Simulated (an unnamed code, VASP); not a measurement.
**SiPtPb3 in VASP and in the unnamed code**

```
Si Pt Pb
1.0
     5.38845    0.00000    0.00000
     0.00000    5.38845    0.00000
     0.00000    0.00000    5.38845
Si Pt Pb
1 1 3
Cartesian
  0.0000 0.0000 0.0000
  2.6942 2.6942 2.6942
  0.0000 2.6942 2.6942
  2.6942 0.0000 2.6942
  2.6942 2.6942 0.0000
```

Alike in both runs: functional PBE; k mesh 8 × 8 × 8; occupations gaussian, width 0.1 eV; no spin polarisation.

The unnamed code relaxed the structure, and its values are those at the end. VASP's run is a single point on that final structure, the one shown.

|  | VASP | unnamed code |
| --- | --- | --- |
| version | VASP 6.6.1 | unnamed code |
| potentials or method | VASP PAW PBE potentials, release 64 (Si, Pt, Pb_d) | scalar-relativistic, plane waves, PAW |
| plane-wave cutoff (eV) | 500 | 420 |
| valence electrons in the cell | 56 | 64 |

|  | VASP | unnamed code | unnamed code less VASP |
| --- | --- | --- | --- |
| gap on the k mesh at the Fermi level (eV) | none | none | - |
| pressure (GPa) | 0.0 | 0.0 | +0.04 |

A gap of «none» marks a metal or a gap that the smearing closes. VASP's potentials hold 56 valence electrons a cell and the unnamed code's 64, so a difference there can come from the potentials and not from the codes.

Spin-orbit coupling is off throughout.

How long it took:

- unnamed code: 45 s of wall time on 1 thread of an Arm Neoverse V2, started by `dft run input.yaml --threads 1 --pin off --max-ram 2560MiB --backend cpu --events-out ev --progress --plain --runs-dir out`.

Each time is that of a single run on a host shared with other jobs, which can slow it. The unnamed code's time covers its whole relaxation, of 3 steps. The unnamed code was a development build. These times show the scale of the cost.
